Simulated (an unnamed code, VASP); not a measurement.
# One calculation of B2C, two programs

Contents of INCAR:

```
PREC     = Accurate       # precision mode
ENCUT    = 520            # plane-wave cutoff, eV
EDIFF    = 1E-7           # SCF threshold, eV
ISMEAR   = 0              # smearing method
SIGMA    = 0.2            # smearing width, eV
LREAL    = False          # projectors in reciprocal space
LASPH    = True           # aspherical terms in the spheres
NELM     = 100            # most SCF steps
ALGO     = Normal         # electronic algorithm
ISIF     = 2              # what is computed and relaxed
LWAVE    = False          # write WAVECAR
LCHARG   = False          # write CHGCAR
GGA      = PE             # functional
NBANDS   = 32             # bands
```

File KPOINTS:

```
regular mesh
0
Gamma
  8 4 8
```

POSCAR

```
B2C
1.0
    2.7383446789      0.0000000000      0.0000000000
    0.0000000000     -5.4766893578      0.0000000000
   -1.3691723394      1.3691723394     -5.8889693893
B C
8 4
Direct
    0.0648594203      0.7824297101      0.1297188405
    0.0648594203      0.2824297101      0.1297188405
    0.4351405797      0.9675702899      0.8702811595
    0.4351405797      0.4675702899      0.8702811595
    0.6851405797      0.8425702899      0.3702811595
    0.6851405797      0.3425702899      0.3702811595
    0.3148594203      0.6574297101      0.6297188405
    0.3148594203      0.1574297101      0.6297188405
    0.0000000000      0.5000000000      0.0000000000
    0.0000000000      0.0000000000      0.0000000000
    0.7500000000      0.6250000000      0.5000000000
    0.7500000000      0.1250000000      0.5000000000
```

Input for the unnamed code:

```yaml
crystal:
  lattice:
    - [2.7383446789, 0.0, 0.0]
    - [0.0, -5.4766893578, 0.0]
    - [-1.3691723394, 1.3691723394, -5.8889693893]
  atoms:
    - { symbol: B, position: [0.0648594203, 0.7824297101, 0.1297188405] }
    - { symbol: B, position: [0.0648594203, 0.2824297101, 0.1297188405] }
    - { symbol: B, position: [0.4351405797, 0.9675702899, 0.8702811595] }
    - { symbol: B, position: [0.4351405797, 0.4675702899, 0.8702811595] }
    - { symbol: B, position: [0.6851405797, 0.8425702899, 0.3702811595] }
    - { symbol: B, position: [0.6851405797, 0.3425702899, 0.3702811595] }
    - { symbol: B, position: [0.3148594203, 0.6574297101, 0.6297188405] }
    - { symbol: B, position: [0.3148594203, 0.1574297101, 0.6297188405] }
    - { symbol: C, position: [0.0, 0.5, 0.0] }
    - { symbol: C, position: [0.0, 0.0, 0.0] }
    - { symbol: C, position: [0.75, 0.625, 0.5] }
    - { symbol: C, position: [0.75, 0.125, 0.5] }
basis:
  ecutwfc: 420
kpoints:
  mp_grid: { grid: [8, 4, 8] }
hamiltonian:
  xc: pbe
scf:
  occupations: { method: gaussian, width: 0.2 }
  lower_state_search: "off"
output:
  forces: true
  stress: true
  eigenvalues: true
```

Alike in both runs: task single point; functional PBE; k mesh 8 × 4 × 8; occupations gaussian, width 0.2 eV; no spin polarisation.

```csv
,VASP,unnamed code
version,VASP 6.6.1,unnamed code
potentials or method,"VASP PAW PBE potentials, release 64 (B, C)","scalar-relativistic, plane waves, PAW"
plane-wave cutoff (eV),520,420
valence electrons in the cell,40,40
```

```tsv
	VASP	unnamed code	unnamed code less VASP
gap on the k mesh at the Fermi level (eV)	none	none	-
pressure (GPa)	0.1	-0.1	-0.17
traceless stress, the component that is largest in VASP (GPa)	-0.17	-0.07	+0.104
rms of the force components (eV/Å)	0.000	0.007	+0.0068
```

Atom by atom the forces differ by 0.007 eV/Å (rms over components). A gap of «none» marks a metal or a gap that the smearing closes. The functional is the same, so the differences come from potentials, cutoffs and numerics.

Cost of the runs:

- unnamed code: 11 s of wall time on 1 thread of an Intel Xeon at 2.7 GHz, started by `dft run input.yaml --threads 1 --pin off --max-ram 2560MiB --backend cpu --events-out ev --progress --plain --runs-dir out`.

Each run was timed once on a host shared with other jobs, which can slow it. A run may also have computed things that aren't shown. The unnamed code was a development build. These times show the scale of the cost.
